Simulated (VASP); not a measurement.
ZnS, 2 atoms in the cell. It takes space group F-43m (No. 216, cubic). The conventional cell has a = 5.390 Å, b = 5.390 Å, c = 5.390 Å, α = 90.00°, β = 90.00°, γ = 90.00°. Within 3.1 Å of Zn (site symmetry -43m) lie 4 S at 2.33 Å. S (site symmetry -43m) has 4 Zn at 2.33 Å within 3.1 Å. 

* Program: VASP 6.6.1
* Task: single point
* Functional: r2SCAN
* Potentials or basis: VASP PAW PBE potentials, release 64 (Zn, S)
* Cutoff: 550 eV
* k mesh: 8 × 8 × 8
* Occupations: gaussian, width 0.02 eV
* Spin: no spin polarisation
* Dipole correction: no
* Further INCAR settings: ALGO = Normal; EDIFF = 1e-06; NBANDS = 16

Potentials or basis: VASP PAW PBE potentials, release 64 (Zn, S).

Command:

```bash
$ cat potpaw_PBE.64/Zn/POTCAR potpaw_PBE.64/S/POTCAR > POTCAR
$ cp INCAR.step1 INCAR
$ mpirun -np 1 vasp_std > vasp.out
$ cp INCAR.step2 INCAR
$ mpirun -np 1 vasp_std > vasp.out
```

Hardware: 1 thread of Intel Xeon 8481C, on a shared host.

**Question.** Estimate the wall time of this run.

**Answer.** Wall time 82 s on 1 thread of Intel Xeon 8481C (shared host), peak memory 0.18 GiB. Counts: k points 29.
